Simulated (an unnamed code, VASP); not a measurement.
**Sn2Te in VASP and in the unnamed code**

INCAR

```
PREC     = Accurate       # precision mode
ENCUT    = 520            # plane-wave cutoff, eV
EDIFF    = 1E-6           # SCF threshold, eV
ISMEAR   = 0              # smearing method
SIGMA    = 0.2            # smearing width, eV
LREAL    = F              # projectors in reciprocal space
LASPH    = T              # aspherical terms in the spheres
NELM     = 60             # most SCF steps
ALGO     = Fast           # electronic algorithm
ISIF     = 2              # what is computed and relaxed
LWAVE    = F              # write WAVECAR
LCHARG   = F              # write CHGCAR
GGA      = PE             # functional
NBANDS   = 61             # bands
```

File KPOINTS:

```
regular mesh
0
Gamma
  6 6 2
```

Contents of POSCAR:

```
Sn2Te
1.0
    4.5212822207      0.0000000000      0.0000000000
   -2.2606411103      3.9155452608      0.0000000000
    0.0000000000      0.0000000000     16.1096149548
Sn Te
6 3
Direct
    0.3333333333      0.6666666667      0.4555392670
    0.6666666667      0.3333333333      0.5444607330
    0.0000000000      0.0000000000      0.3434381988
    0.0000000000      0.0000000000      0.6565618012
    0.6666666667      0.3333333333      0.8853345698
    0.3333333333      0.6666666667      0.1146654302
    0.3333333333      0.6666666667      0.7706277143
    0.6666666667      0.3333333333      0.2293722857
    0.0000000000      0.0000000000      1.0000000000
```

Input for the unnamed code:

```yaml
crystal:
  lattice:
    - [4.5212822207, 0.0, 0.0]
    - [-2.2606411103, 3.9155452608, 0.0]
    - [0.0, 0.0, 16.1096149548]
  atoms:
    - { symbol: Sn, position: [0.3333333333, 0.6666666667, 0.455539267] }
    - { symbol: Sn, position: [0.6666666667, 0.3333333333, 0.544460733] }
    - { symbol: Sn, position: [0.0, 0.0, 0.3434381988] }
    - { symbol: Sn, position: [0.0, 0.0, 0.6565618012] }
    - { symbol: Sn, position: [0.6666666667, 0.3333333333, 0.8853345698] }
    - { symbol: Sn, position: [0.3333333333, 0.6666666667, 0.1146654302] }
    - { symbol: Te, position: [0.3333333333, 0.6666666667, 0.7706277143] }
    - { symbol: Te, position: [0.6666666667, 0.3333333333, 0.2293722857] }
    - { symbol: Te, position: [0.0, 0.0, 1.0] }
basis:
  ecutwfc: 420
kpoints:
  mp_grid: { grid: [6, 6, 2] }
hamiltonian:
  xc: pbe
scf:
  occupations: { method: gaussian, width: 0.2 }
  lower_state_search: "off"
output:
  forces: true
  stress: true
  eigenvalues: true
```

Alike in both runs: task single point; functional PBE; k mesh 6 × 6 × 2; occupations gaussian, width 0.2 eV; no spin polarisation.

```csv
,VASP,unnamed code
version,VASP 6.6.1,unnamed code
potentials or method,"VASP PAW PBE potentials, release 64 (Sn_d, Te)","scalar-relativistic, plane waves, PAW"
plane-wave cutoff (eV),520,420
valence electrons in the cell,102,132
```

```tsv
	VASP	unnamed code	unnamed code less VASP
gap on the k mesh at the Fermi level (eV)	none	none	-
pressure (GPa)	0.0	0.0	+0.03
rms of the force components (eV/Å)	0.007	0.007	+0.0003
```

Atom by atom the forces differ by 0.000 eV/Å (rms over components). A gap of «none» marks a metal or a gap that the smearing closes. With one functional, cell and mesh, what is left measures potentials, basis and numerics. VASP's potentials hold 102 valence electrons a cell and the unnamed code's 132, so a difference there can come from the potentials and not from the codes.

Spin-orbit coupling is off throughout.

Run times:

|  | VASP | unnamed code |
| --- | --- | --- |
| wall time | not given | 9.8 s |
| run on | 1 core | 1 thread |
| processor | Intel Xeon 6975P-C (Granite Rapids) | Intel Xeon 6975P-C (Granite Rapids) |
| launch command | `mpirun -np 1 vasp_std > vasp.out` | `dft run input.yaml --threads 1 --pin off --max-ram 2560MiB --backend cpu --events-out ev --progress --plain --runs-dir out` |

Each time is that of a single run on a shared host, so it is rough. A run may also have computed things that aren't shown. The unnamed code was a development build.
